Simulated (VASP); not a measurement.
# Co (P6_3/mmc) in VASP: electric field gradients with PBE+D3(BJ)

Aim: the electric field gradients of Co with PBE+D3(BJ).

Program: VASP 6.6.1. These are calculated values, not measurements. Logs are shortened: lines on timing, memory, paths and dates and some standing lists are left out, and cuts for length are marked.

## (1) The cell of the first run

It takes space group P6_3/mmc (No. 194, hexagonal). The conventional cell has a = 2.472 Å, b = 2.472 Å, c = 4.021 Å, α = 90.00°, β = 90.00°, γ = 120.00°. Co (site symmetry -6m2) has 12 Co at 2.47 Å within 3.3 Å.

## (2) Electric field gradients, PBE+D3(BJ)

Input file INCAR:

```
ALGO = Normal
EDIFF = 1E-8
ENCUT = 520
GGA = PE
GGA_COMPAT = False
ISIF = 2
ISMEAR = 0
IVDW = 12
LASPH = True
LCHARG = False
LEFG = True
LREAL = False
LWAVE = False
NBANDS = 16
NELM = 120
PREC = Accurate
SIGMA = 0.1
```

Input file KPOINTS:

```
k-points
0
Gamma
  6 6 4
```

Input file POSCAR:

```
Co
1.0
    2.4719999032      0.0000000000      0.0000000000
   -1.2359999516      2.1408147143      0.0000000000
    0.0000000000      0.0000000000      4.0211440800
Co
2
Direct
    0.3333333333      0.6666666667      0.2500000000
    0.6666666667      0.3333333333      0.7500000000
```

Potentials or basis: VASP PAW PBE potentials, release 64 (Co).

On the command line:

```sh
> cat potpaw_PBE.64/Co/POTCAR > POTCAR
> mpirun -np 1 vasp_std > vasp.out
```

OUTCAR:

```text
EDIFF = 1E-8
   ENCUT = 520
   GGA = PE
   ISIF = 2
   ISMEAR = 0
   IVDW = 12
   LASPH = True
   LREAL = False
   NELM = 120
   PREC = Accurate
 IVDW          = 12

 ion  position               nearest neighbor table
   1  0.333  0.667  0.250-   2 2.47   2 2.47   2 2.47   2 2.47   2 2.47   2 2.47
   2  0.667  0.333  0.750-   1 2.47   1 2.47   1 2.47   1 2.47   1 2.47   1 2.47

  LATTYP: Found a hexagonal cell.
 ALAT       =     2.4719999032
 C/A-ratio  =     1.6266764715

  Lattice vectors:

 A1 = (   2.4719999032,   0.0000000000,   0.0000000000)
 A2 = (  -1.2359999516,   2.1408147143,   0.0000000000)
 A3 = (   0.0000000000,   0.0000000000,   4.0211440800)

Analysis of symmetry for initial positions (statically):
=====================================================================
 Subroutine PRICEL returns:
 Original cell was already a primitive cell.

 Routine SETGRP: Setting up the symmetry group for a
 hexagonal supercell.

 Subroutine GETGRP returns: Found 24 space group operations
 (whereof 12 operations were pure point group operations)
 out of a pool of 24 trial point group operations.

The static configuration has the point symmetry D_3d.
 The point group associated with its full space group is D_6h.

Analysis of symmetry for dynamics (positions and initial velocities):
=====================================================================
 Subroutine PRICEL returns:
 Original cell was already a primitive cell.

 Routine SETGRP: Setting up the symmetry group for a
 hexagonal supercell.

 Subroutine GETGRP returns: Found 24 space group operations
 (whereof 12 operations were pure point group operations)
 out of a pool of 24 trial point group operations.

The dynamic configuration has the point symmetry D_3d.
 The point group associated with its full space group is D_6h.

 Subroutine INISYM returns: Found 24 space group operations
 (whereof 12 operations are pure point group operations),
 and found     1 'primitive' translations

----------------------------------------------------------------------------------------

                                     Primitive cell

  volume of cell :      21.2803

  direct lattice vectors                    reciprocal lattice vectors
     2.471999903  0.000000000  0.000000000     0.404530760  0.233555943  0.000000000
    -1.235999952  2.140814714  0.000000000     0.000000000  0.467111887  0.000000000
     0.000000000  0.000000000  4.021144080     0.000000000  0.000000000  0.248685444

  length of vectors
     2.471999903  2.471999903  4.021144080     0.467111887  0.467111887  0.248685444

  position of ions in fractional coordinates (direct lattice)
     0.333333333  0.666666667  0.250000000
     0.666666667  0.333333333  0.750000000

  ion indices of the primitive-cell ions
   primitive index   ion index
                 1           1
                 2           2

----------------------------------------------------------------------------------------

 KPOINTS: k-points

Automatic generation of k-mesh.
 Grid dimensions read from file:
 generate k-points for:    6    6    4

 Generating k-lattice:

  Cartesian coordinates                     Fractional coordinates (reciprocal lattice)
     0.067421793  0.038925991  0.000000000     0.166666667 -0.000000000  0.000000000
     0.000000000  0.077851981  0.000000000     0.000000000  0.166666667  0.000000000
     0.000000000  0.000000000  0.062171361     0.000000000  0.000000000  0.250000000

  Length of vectors
     0.077851981  0.077851981  0.062171361

  Shift w.r.t. Gamma in fractional coordinates (k-lattice)
     0.000000000  0.000000000  0.000000000

 Subroutine IBZKPT returns following result:
 ===========================================

 Found     21 irreducible k-points:

 Following reciprocal coordinates:
            Coordinates               Weight
  0.000000  0.000000  0.000000      1.000000
  0.166667  0.000000  0.000000      6.000000
  0.333333 -0.000000  0.000000      6.000000
  0.500000  0.000000  0.000000      3.000000
  0.166667  0.166667  0.000000      6.000000
  0.333333  0.166667  0.000000     12.000000
[... 13 lines left out ...]
  0.333333  0.166667  0.500000     12.000000
  0.333333  0.333333  0.500000      2.000000
   k-points           NKPTS =     21   k-points in BZ     NKDIM =     21   number of bands    NBANDS=     16
   number of dos      NEDOS =    301   number of ions     NIONS =      2
   total plane-waves  NPLWV =   9720
   dimension x,y,z NGX =    18 NGY =   18 NGZ =   30
   dimension x,y,z NGXF=    36 NGYF=   36 NGZF=   60
   ions per type =               2
   NGX,Y,Z   is equivalent  to a cutoff of  12.11, 12.11, 12.40 a.u.
   NGXF,Y,Z  is equivalent  to a cutoff of  24.21, 24.21, 24.81 a.u.
 SYSTEM =  unknown system
   PREC   = accura    normal or accurate (medium, high low for compatibility)
   ISTART =      0    job   : 0-new  1-cont  2-samecut
   ICHARG =      2    charge: 1-file 2-atom 10-const
   ISPIN  =      1    spin polarized calculation?
   LNONCOLLINEAR =      F non collinear calculations
   LSORBIT =      F    spin-orbit coupling
   LASPH  =      T    aspherical Exc in radial PAW
   ENCUT  =  520.0 eV  38.22 Ry    6.18 a.u.   4.60  4.60  7.48*2*pi/ulx,y,z
   NELM   =    120;   NELMIN=  2; NELMDL= -5     # of ELM steps
   EDIFF  = 0.1E-07   stopping-criterion for ELM
   LREAL  =      F    real-space projection
   EDIFFG = 0.1E-06   stopping-criterion for IOM
   NSW    =      0    number of steps for IOM
   IBRION =     -1    ionic relax: 0-MD 1-quasi-New 2-CG
   NFREE  =      0    steps in history (QN), initial steepest desc. (CG)
   ISIF   =      2    stress and relaxation
   ISYM   =      2    0-nonsym 1-usesym 2-fastsym
   POTIM  = 0.5000    time-step for ionic-motion
   TEBEG  =    0.0;   TEEND  =   0.0 temperature during run
   PSTRESS=    0.0 pullay stress
   NELECT =      18.0000    total number of electrons
   NUPDOWN=      -1.0000    fix difference up-down
   EMIN   =  10.00;   EMAX   =-10.00  energy-range for DOS
   EFERMI =   0.00;   METHOD = LEGACY
   ISMEAR =     0;   SIGMA  =   0.10  broadening in eV -4-tet -1-fermi 0-gaus
   EFERMI_NEDOS =   21; number of points for ismear=-14 and -15
   IALGO  =     38    algorithm
   IMIX   =      4    mixing-type and parameters
     AMIX     =   0.40;   BMIX     =  1.00
     AMIX_MAG =   1.60;   BMIX_MAG =  1.00
  volume/ion in A,a.u.               =      10.64        71.80
  Fermi-wavevector in a.u.,A,eV,Ry     =   1.548246  2.925761 32.614055  2.397065
  Thomas-Fermi vector in A             =   2.653224
   LORBIT       =      0    0 simple, 1 ext, 2 COOP (PROOUT), +10 PAW based schemes
   GGA     = PE    functional components
   LHFCALC =     F    Hartree Fock is set to
   AEXX    =    0.0000 exact exchange contribution
   IVDW    =    12    specifies the selected vdW correction
   LEPSILON=     F    determine dielectric tensor
   LRPA    =     F    only Hartree local field effects (RPA)
 non-spin polarized calculation
 Gauss-broadening in eV      SIGMA  =   0.10
  energy-cutoff  :      520.00
  volume of cell :       21.28
 maximum number of plane-waves:       584
   NGX =  9   NGY =  9   NGZ = 15

 number of electron      17.9999990 magnetization

 Free energy of the ion-electron system (eV)
  ---------------------------------------------------
  ext. energy  EPLUGINS =         0.00000000
  ---------------------------------------------------
  free energy    TOTEN  =       -13.61520979 eV

  energy without entropy =      -13.59037965  energy(sigma->0) =      -13.60279472

 E-fermi :  10.3742     XC(G=0): -13.5377

 val. band max:       10.3692581018   @ k =   0.1667   0.1667   0.0000
 cond. band min:      10.4030528314   @ k =   0.3333   0.3333   0.0000
 fundamental gap:      0.0337947296
 Fermi energy:        10.3741840603

 k-point     1 :       0.0000    0.0000    0.0000
  band No.  band energies     occupation
      1       1.4996      2.00000
      2       5.7237      2.00000
      3       8.5536      2.00000
      4       8.6498      2.00000
      5       8.6498      2.00000
      6       8.9873      2.00000
[... 8 lines left out ...]
     15      35.7168      0.00000
     16      35.8094      0.00000
[... 362 lines left out ...]
 k-point    21 :       0.3333    0.3333    0.5000
  band No.  band energies     occupation
      1       7.2051      2.00000
      2       7.2051      2.00000
      3       7.2708      2.00000
      4       7.2708      2.00000
      5       8.1177      2.00000
      6       8.1177      2.00000
[... 8 lines left out ...]
     15      20.5893      0.00000
     16      20.5893      0.00000

------------------------ aborting loop because EDIFF is reached ----------------------------------------

 Edisp (eV)   -0.85076

 E8    (eV) :    -0.3734

  FORCE on cell =-STRESS in cart. coord.  units (eV):
  Direction    XX          YY          ZZ          XY          YZ          ZX
  --------------------------------------------------------------------------------------
  -------------------------------------------------------------------------------------
  Total      -1.66007    -1.66007    -2.34307     0.00000     0.00000     0.00000
  in kB    -124.98525  -124.98525  -176.40785     0.00000     0.00000     0.00000
  external pressure =     -142.13 kB  Pullay stress =        0.00 kB

 VOLUME and BASIS-vectors are now :
 -----------------------------------------------------------------------------
  energy-cutoff  :      520.00
  volume of cell :       21.28
      direct lattice vectors                 reciprocal lattice vectors
     2.471999903  0.000000000  0.000000000     0.404530760  0.233555943  0.000000000
    -1.235999952  2.140814714  0.000000000     0.000000000  0.467111887  0.000000000
     0.000000000  0.000000000  4.021144080     0.000000000  0.000000000  0.248685444

 POSITION                                       TOTAL-FORCE (eV/Angst)
 -----------------------------------------------------------------------------------
     -0.00000      1.42721      1.00529         0.000000     -0.000000      0.000000
      1.23600      0.71360      3.01586        -0.000000      0.000000      0.000000
 -----------------------------------------------------------------------------------
    total drift:                                0.000000     -0.000000     -0.000000

  FREE ENERGIE OF THE ION-ELECTRON SYSTEM (eV)
  ---------------------------------------------------
  free  energy   TOTEN  =       -14.4659697844 eV

  energy  without entropy=      -14.4411396379  energy(sigma->0) =      -14.45355471

 Electric field gradients (V/A^2)
---------------------------------------------------------------------
 ion       V_xx      V_yy      V_zz      V_xy      V_xz      V_yz
---------------------------------------------------------------------
   1      -5.103    -5.102    10.205     0.001     0.000     0.000
   2      -5.103    -5.102    10.205     0.001    -0.000     0.000
---------------------------------------------------------------------

 Electric field gradients after diagonalization (V/A^2)
 (convention: |V_zz| > |V_xx| > |V_yy|)
----------------------------------------------------------------------
 ion       V_xx      V_yy      V_zz     asymmetry (V_yy - V_xx)/ V_zz
----------------------------------------------------------------------
   1      -5.104    -5.101    10.205       0.000
   2      -5.104    -5.101    10.205       0.000
----------------------------------------------------------------------

           NMR quadrupolar parameters

 Cq : quadrupolar parameter    Cq=e*Q*V_zz/h
 eta: asymmetry parameters     (V_yy - V_xx)/ V_zz
 Q  : nuclear electric quadrupole moment in mb (millibarn)
----------------------------------------------------------------------
 ion       Cq(MHz)       eta       Q (mb)
----------------------------------------------------------------------
   1       0.025       0.000       1.000
   2       0.025       0.000       1.000
----------------------------------------------------------------------
```

Run time: 5.2 s. Hardware: 1 thread of Intel Xeon 6975P-C (Granite Rapids), shared host; peak memory 0.13 GiB.

Results:

| Item | Value |
| --- | --- |
| Free energy | -14.4660 eV |
| Pressure | -14.2 GPa |
| Band gap on the k mesh | zero (band 9 reaches 10.81 eV, above the bottom of band 10 at 9.40 eV) |
| Dispersion energy per atom | -0.425 eV |

Stress tensor (GPa, compression positive):
```
-12.50   0.00   0.00
  0.00 -12.50   0.00
  0.00   0.00 -17.64
```

Levels at points of the mesh, in eV from the Fermi level:
| k point | band 6 | band 7 | band 8 | band 9 | band 10 | band 11 | band 12 | band 13 |
| --- | --- | --- | --- | --- | --- | --- | --- | --- |
| (0.00, 0.00, 0.00) | -1.39 | -1.39 | -1.01 | -1.01 | -0.04 | 0.15 | 0.15 | 7.02 |
| (0.50, 0.00, 0.00) | -1.76 | -1.38 | 0.34 | 0.39 | 0.49 | 2.01 | 3.99 | 10.11 |
| (0.00, 0.00, 0.50) | -1.79 | -1.79 | -1.79 | -0.17 | -0.17 | -0.17 | -0.17 | 15.41 |
| (0.50, 0.00, 0.50) | -0.89 | -0.27 | -0.27 | 0.43 | 0.43 | 1.98 | 1.98 | 7.98 |

Electric field gradients, principal values (V/Å²):
```
atom   least  middle  greatest (by size)
1 Co  -5.101  -5.104              10.205
2 Co  -5.101  -5.104              10.205
```

Caveat: the k points lie up to 0.49 Å⁻¹ apart; without QUAD_EFG the Cq values of the log hold for a quadrupole moment of 1 mb, not for the nuclei; the run has no spin polarisation; pairwise dispersion overbinds metals, which lowers pressure and volume. Spin polarisation is off, so any magnetic state and its effect on volume and gap are missing.
